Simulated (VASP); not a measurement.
Write the native input for VASP 6.6.1 that does the following.

* Task: single point
* Functional: PBE
* Potentials or basis: VASP PAW PBE potentials, release 64 (Mo_sv, Te)
* Cutoff: 520 eV
* k mesh: 12 × 12 × 1
* Occupations: fermi-dirac, width 0.02 eV
* Spin: no spin polarisation
* Dipole correction: yes
* Further INCAR settings: ALGO = Normal; EDIFF = 1e-07; NBANDS = 20

The structure of Te2Mo lies in POSCAR:

```
Te2Mo
1.0
    3.5613611594      0.0000000000      0.0000000000
   -1.7806805797      3.0842292361      0.0000000000
    0.0000000000      0.0000000000     31.5341825584
Mo Te
1 2
Direct
    0.3333333333      0.6666666667      0.2854045759
    0.6666666667      0.3333333333      0.3421377291
    0.6666666667      0.3333333333      0.2286714228
```

These files were run (other wordings do the same):

INCAR

```
SYSTEM = Te2Mo
  ALGO = Normal
  DIPOL = 0.5 0.5 0.285
  EDIFF = 1E-7
  ENCUT = 520
  GGA = PE
  IDIPOL = 3
  ISIF = 2
  ISMEAR = -1
  LASPH = .True.
  LCHARG = .False.
  LDIPOL = .True.
  LREAL = .False.
  LWAVE = .False.
  NBANDS = 20
  NELM = 60
  PREC = Accurate
  SIGMA = 0.02
```

KPOINTS

```
k-points
0
Gamma
  12 12 1
  0 0 0
```

Potentials or basis: VASP PAW PBE potentials, release 64 (Mo_sv, Te).

The run is started by

```console
$ cat potpaw_PBE.64/Mo_sv/POTCAR potpaw_PBE.64/Te/POTCAR > POTCAR
$ mpirun -np 1 vasp_std > vasp.out
```

Results of the run:

The largest force is 0.239 eV/Å and the band gap on the k mesh is 1.05 eV, direct.

Caveat: spin-orbit coupling is left out, which moves the levels of the heavy elements.

It took 110 s on 1 thread of Intel(R) Xeon(R) 6975P-C (Granite Rapids), on a shared host, peak memory 0.53 GiB.
